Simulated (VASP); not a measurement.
# In2SbAs (P-4m2) in VASP: settings compared

In2SbAs is run at these levels: HSE06, PBE; tasks: single point.

Program: VASP 6.6.1. These are calculated values, not measurements. Logs are shortened: lines on timing, memory, paths and dates and some standing lists are left out, and cuts for length are marked.

**1. The cell of the first run**

It takes space group P-4m2 (No. 115, tetragonal). Conventional cell: a = 4.482 Å, b = 4.482 Å, c = 6.333 Å, α = 90.00°, β = 90.00°, γ = 90.00°. As (site symmetry -4m2) has 4 In at 2.68 Å within 3.5 Å. In (site symmetry 2mm) has 2 As at 2.68 Å and 2 Sb at 2.81 Å within 3.5 Å. Sb (site symmetry -4m2) has 4 In at 2.81 Å within 3.7 Å.

**2. Single point, HSE06**

File POSCAR:

```
In2SbAs
1.0
    4.4824182406      0.0000000000      0.0000000000
    0.0000000000      4.4824182406      0.0000000000
    0.0000000000      0.0000000000      6.3331213927
As In Sb
1 2 1
Direct
    0.0000000000      0.0000000000      0.0000000000
    0.0000000000      0.5000000000      0.7668656609
    0.5000000000      0.0000000000      0.2331343391
    0.5000000000      0.5000000000      0.5000000000
```

File INCAR.step1:

```
PREC = Accurate
ENCUT = 400
EDIFF = 1E-5
ISMEAR = -1
SIGMA = 0.02
LREAL = F
LASPH = T
NELM = 120
ALGO = Normal
ISIF = 2
LWAVE = T
GGA = PE
NBANDS = 26
GGA_COMPAT = F
```

File INCAR.step2:

```
PREC = Accurate
ENCUT = 400
EDIFF = 1E-6
ISMEAR = -1
SIGMA = 0.02
LREAL = F
LASPH = T
NELM = 120
ALGO = Normal
ISIF = 2
LWAVE = F
LCHARG = T
GGA = PE
LHFCALC = T
HFSCREEN = 0.2079
PRECFOCK = Normal
LELF = T
LVHAR = T
ISTART = 1
NBANDS = 26
GGA_COMPAT = F
```

File KPOINTS:

```
Automatic mesh
0
Gamma
  4 4 2
```

Potentials or basis: VASP PAW PBE potentials, release 64 (As, In_d, Sb).

The run is started by

```sh
$ cat potpaw_PBE.64/As/POTCAR potpaw_PBE.64/In_d/POTCAR potpaw_PBE.64/Sb/POTCAR > POTCAR
$ cp INCAR.step1 INCAR
$ mpirun -np 1 vasp_std > vasp.out
$ cp INCAR.step2 INCAR
$ mpirun -np 1 vasp_std > vasp.out
```

OUTCAR:

```text
PREC = Accurate
   ENCUT = 400
   EDIFF = 1E-6
   ISMEAR = -1
   LREAL = F
   LASPH = T
   NELM = 120
   ISIF = 2
   GGA = PE
   LHFCALC = T
   HFSCREEN = 0.2079
   PRECFOCK = Normal
   ISTART = 1

 ion  position               nearest neighbor table
   1  0.000  0.000  0.000-   2 2.68   3 2.68   2 2.68   3 2.68
   2  0.000  0.500  0.767-   1 2.68   1 2.68   4 2.81   4 2.81
   3  0.500  0.000  0.233-   1 2.68   1 2.68   4 2.81   4 2.81
   4  0.500  0.500  0.500-   2 2.81   3 2.81   3 2.81   2 2.81

  LATTYP: Found a simple tetragonal cell.
 ALAT       =     4.4824182406
 C/A-ratio  =     1.4128805151

  Lattice vectors:

 A1 = (   4.4824182406,   0.0000000000,   0.0000000000)
 A2 = (   0.0000000000,   4.4824182406,   0.0000000000)
 A3 = (   0.0000000000,   0.0000000000,   6.3331213927)

Analysis of symmetry for initial positions (statically):
=====================================================================
 Subroutine PRICEL returns:
 Original cell was already a primitive cell.

 Routine SETGRP: Setting up the symmetry group for a
 simple tetragonal supercell.

 Subroutine GETGRP returns: Found  8 space group operations
 (whereof  8 operations were pure point group operations)
 out of a pool of 16 trial point group operations.

The static configuration has the point symmetry D_2d.

Analysis of symmetry for dynamics (positions and initial velocities):
=====================================================================
 Subroutine PRICEL returns:
 Original cell was already a primitive cell.

 Routine SETGRP: Setting up the symmetry group for a
 simple tetragonal supercell.

 Subroutine GETGRP returns: Found  8 space group operations
 (whereof  8 operations were pure point group operations)
 out of a pool of 16 trial point group operations.

The dynamic configuration has the point symmetry D_2d.

 Subroutine INISYM returns: Found  8 space group operations
 (whereof  8 operations are pure point group operations),
 and found     1 'primitive' translations

----------------------------------------------------------------------------------------

                                     Primitive cell

  volume of cell :     127.2455

  direct lattice vectors                    reciprocal lattice vectors
     4.482418241  0.000000000  0.000000000     0.223093863  0.000000000  0.000000000
     0.000000000  4.482418241  0.000000000     0.000000000  0.223093863  0.000000000
[... 84 lines left out ...]
   POTIM  = 0.5000    time-step for ionic-motion
   TEBEG  =    0.0;   TEEND  =   0.0 temperature during run
   PSTRESS=    0.0 pullay stress
   NELECT =      36.0000    total number of electrons
   NUPDOWN=      -1.0000    fix difference up-down
   EMIN   =  10.00;   EMAX   =-10.00  energy-range for DOS
   EFERMI =   0.00;   METHOD = LEGACY
   ISMEAR =    -1;   SIGMA  =   0.02  broadening in eV -4-tet -1-fermi 0-gaus
   EFERMI_NEDOS =   21; number of points for ismear=-14 and -15
   IALGO  =     38    algorithm
   IMIX   =      1    mixing-type and parameters
     AMIX     =   0.40;   BMIX     =  1.00
     AMIX_MAG =   1.60;   BMIX_MAG =  1.00
  volume/ion in A,a.u.               =      31.81       214.67
  Fermi-wavevector in a.u.,A,eV,Ry     =   1.074719  2.030924 15.715005  1.155020
  Thomas-Fermi vector in A             =   2.210555
   LORBIT       =      0    0 simple, 1 ext, 2 COOP (PROOUT), +10 PAW based schemes
   GGA     = PE    functional components
   LHFCALC =     T    Hartree Fock is set to
   PRECFOCK=normal    Normal, Fast or Accurate (Low or Medium for compatibility)
   ENCUT4O =  -1.0   cutoff for four orbital integrals eV
   NKREDX  =     1    reduce k-point grid by
   NKREDY  =     1    reduce k-point grid by
   NKREDZ  =     1    reduce k-point grid by
   AEXX    =    0.2500 exact exchange contribution
   HFSCREEN=    0.2079 screening length (either q_TF or 0.3 A-1)
   HFSCREENC=   0.2079 screening length for correlation (either q_TF or 0.3 A-1)
   ENCUTFOCK=  -1.0 apply spherical cutoff to Coloumb kernel
   IVDW    =     0    specifies the selected vdW correction
   LEPSILON=     F    determine dielectric tensor
   LRPA    =     F    only Hartree local field effects (RPA)
 non-spin polarized calculation
  energy-cutoff  :      400.00
  volume of cell :      127.25
 maximum number of plane-waves:      2348
 NGX is ok and might be reduce to    30
  NGX = 24; NGY = 24; NGZ = 32

 number of electron      35.9999993 magnetization

 Free energy of the ion-electron system (eV)
  ---------------------------------------------------
  ext. energy  EPLUGINS =         0.00000000
  ---------------------------------------------------
  free energy    TOTEN  =       -17.50076144 eV

  energy without entropy =      -17.49967579  energy(sigma->0) =      -17.50021861

 E-fermi :   4.2266     XC(G=0):  -7.3020

 val. band max:        4.1722093832   @ k =   0.0000   0.0000   0.0000
 cond. band min:       4.2650871726   @ k =   0.0000   0.0000   0.0000
 fundamental gap:      0.0928777894
 Fermi energy:         4.2265777179

 k-point     1 :       0.0000    0.0000    0.0000
  band No.  band energies     occupation
      1     -12.2128      2.00000
      2     -12.1150      2.00000
      3     -12.1150      2.00000
      4     -12.1063      2.00000
      5     -12.0578      2.00000
      6     -12.0578      2.00000
[... 337 lines left out ...]
     25      10.3898      0.00000
     26      10.3898      0.00000

------------------------ aborting loop because EDIFF is reached ----------------------------------------

  FORCE on cell =-STRESS in cart. coord.  units (eV):
  Direction    XX          YY          ZZ          XY          YZ          ZX
  --------------------------------------------------------------------------------------
  -------------------------------------------------------------------------------------
  Total       -0.3039389     -0.3039389     -0.7096755      0.0000000      0.0000000      0.0000000
  in kB       -3.8269633     -3.8269633     -8.9356849      0.0000000      0.0000000      0.0000000
  external PRESSURE =      -5.5298705 kB  Pullay stress =       0.0000000 kB

 VOLUME and BASIS-vectors are now :
 -----------------------------------------------------------------------------
  energy-cutoff  :      400.00
  volume of cell :      127.25
      direct lattice vectors                 reciprocal lattice vectors
     4.482418241  0.000000000  0.000000000     0.223093863  0.000000000  0.000000000
     0.000000000  4.482418241  0.000000000     0.000000000  0.223093863  0.000000000
     0.000000000  0.000000000  6.333121393     0.000000000  0.000000000  0.157900021

 POSITION                                       TOTAL-FORCE (eV/Angst)
 -----------------------------------------------------------------------------------
      0.00000      0.00000      0.00000         0.000000      0.000000      0.000000
      0.00000      2.24121      4.85665         0.000000     -0.000000     -0.081042
      2.24121      0.00000      1.47647         0.000000      0.000000      0.081042
      2.24121      2.24121      3.16656         0.000000      0.000000      0.000000
 -----------------------------------------------------------------------------------
    total drift:                               -0.000001     -0.000002      0.000033

  FREE ENERGIE OF THE ION-ELECTRON SYSTEM (eV)
  ---------------------------------------------------
  free  energy   TOTEN  =       -17.5007614417 eV

  energy  without entropy=      -17.4996757856  energy(sigma->0) =      -17.50021861
```

OUTCAR.step1:

```text
PREC = Accurate
   ENCUT = 400
   EDIFF = 1E-5
   ISMEAR = -1
   LREAL = F
   LASPH = T
[... 561 lines left out ...]
      0.00000      0.00000      0.00000         0.000000     -0.000000      0.000000
      0.00000      2.24121      4.85665         0.000000     -0.000000      0.032863
      2.24121      0.00000      1.47647        -0.000000     -0.000000     -0.032863
      2.24121      2.24121      3.16656         0.000000      0.000000      0.000000
 -----------------------------------------------------------------------------------
    total drift:                                0.000000     -0.000000     -0.000000

  FREE ENERGIE OF THE ION-ELECTRON SYSTEM (eV)
  ---------------------------------------------------
  free  energy   TOTEN  =       -14.4648749228 eV

  energy  without entropy=      -14.4629197251  energy(sigma->0) =      -14.46389732
```

OSZICAR.step1:

```text
N       E                     dE             d eps       ncg     rms          rms(c)
DAV:   1     0.262691078009E+03    0.26269E+03   -0.14072E+04   624   0.123E+03
DAV:   2     0.818291244550E+01   -0.25451E+03   -0.24794E+03   660   0.322E+02
DAV:   3    -0.140528183328E+02   -0.22236E+02   -0.22031E+02   802   0.114E+02
DAV:   4    -0.148063813325E+02   -0.75356E+00   -0.75192E+00   728   0.241E+01
DAV:   5    -0.148429822602E+02   -0.36601E-01   -0.36598E-01   992   0.454E+00    0.590E+00
DAV:   6    -0.144879701446E+02    0.35501E+00   -0.59172E-01   852   0.957E+00    0.339E+00
DAV:   7    -0.144633372689E+02    0.24633E-01   -0.32819E-01   956   0.345E+00    0.942E-01
DAV:   8    -0.144632559503E+02    0.81319E-04   -0.33263E-02   866   0.188E+00    0.337E-01
DAV:   9    -0.144641118943E+02   -0.85594E-03   -0.41673E-03   816   0.570E-01    0.195E-01
DAV:  10    -0.144647218603E+02   -0.60997E-03   -0.83831E-04   726   0.148E-01    0.814E-02
DAV:  11    -0.144648678484E+02   -0.14599E-03   -0.16889E-04   610   0.858E-02    0.176E-02
DAV:  12    -0.144648749228E+02   -0.70743E-05   -0.26462E-05   676   0.517E-02
   1 F= -.14464875E+02 E0= -.14463897E+02  d E =-.195520E-02
```

It took 22 min on 1 thread of AMD EPYC 7R13 (Zen 3), shared host; peak memory 0.31 GiB.

What came out:

| Item | Value |
| --- | --- |
| Free energy | -17.5008 eV |
| Pressure | -0.6 GPa |
| Largest force | 0.081 eV/Å |
| Band gap on the k mesh | 0.09 eV |

Forces in eV/Å, atoms in the order of the input:
```
As   0.000  0.000  0.000
In   0.000  0.000 -0.081
In   0.000  0.000  0.081
Sb   0.000  0.000  0.000
```

Stress tensor (GPa, compression positive):
```
-0.38  0.00  0.00
 0.00 -0.38  0.00
 0.00  0.00 -0.89
```

Caveat: the k points lie up to 0.50 Å⁻¹ apart; the PAW data sets were made with another functional, which shifts forces and pressure a little; spin-orbit coupling is left out, which moves the levels of the heavy elements.

**3. Single point, PBE**

File INCAR:

```
SYSTEM = In2SbAs
ALGO     = Normal         ! electronic algorithm
EDIFF    = 1E-6           ! SCF threshold, eV
ENCUT    = 520            ! plane-wave cutoff, eV
GGA      = PE             ! functional
ISIF     = 2              ! what is computed and relaxed
ISMEAR   = -1             ! smearing method
LASPH    = .TRUE.         ! aspherical terms in the spheres
LCHARG   = .FALSE.        ! write CHGCAR
LREAL    = .FALSE.        ! projectors in reciprocal space
LWAVE    = .FALSE.        ! write WAVECAR
NBANDS   = 26             ! bands
NELM     = 60             ! most SCF steps
PREC     = Accurate       ! precision mode
SIGMA    = 0.02           ! smearing width, eV
```

File KPOINTS:

```
k-points
0
G
  4 4 4
  0 0 0
```

POSCAR is that of step 2.

Potentials or basis: VASP PAW PBE potentials, release 64 (As, In_d, Sb).

The run is started by

```sh
$ cat potpaw_PBE.64/As/POTCAR potpaw_PBE.64/In_d/POTCAR potpaw_PBE.64/Sb/POTCAR > POTCAR
$ mpirun -np 1 vasp_std > vasp.out
```

Run time: 1.8 min. Hardware: 1 thread of Intel Xeon 8259CL, shared host; peak memory 0.27 GiB.

The run converged. Its results:

- Free energy: -14.4685 eV
- Pressure: 1.8 GPa
- Largest force: 0.007 eV/Å
- Band gap on the k mesh: zero (filled and empty bands touch)

Forces on the atoms (eV/Å):
```
As   0.000  0.000  0.000
In   0.000  0.000  0.007
In   0.000  0.000 -0.007
Sb   0.000  0.000  0.000
```

Stress tensor (GPa, compression positive):
```
1.96 0.00 0.00
0.00 1.96 0.00
0.00 0.00 1.49
```

Levels at points of the mesh, in eV from the Fermi level:
```
           k point  band 15  band 16  band 17  band 18  band 19  band 20  band 21  band 22
(0.00, 0.00, 0.00)    -2.30    -0.58    -0.07     0.00     0.00     1.56     1.57     3.34
(0.50, 0.00, 0.00)    -2.76    -2.65    -1.43    -0.69     1.75     2.55     4.25     4.33
(0.50, 0.50, 0.00)    -2.36    -2.23    -2.23    -2.10     1.29     1.55     1.60     1.60
(0.00, 0.00, 0.50)    -1.77    -1.77    -1.06    -1.06     1.62     1.82     2.37     2.88
(0.50, 0.00, 0.50)    -1.39    -1.02    -1.00    -0.62     0.23     0.96     4.01     4.03
(0.50, 0.50, 0.50)    -2.82    -2.82    -2.73    -2.71     3.58     3.58     3.91     4.21
```

Caveat: semilocal functionals underestimate gaps, so a narrow gap can read as zero; spin-orbit coupling is left out, which moves the levels of the heavy elements.
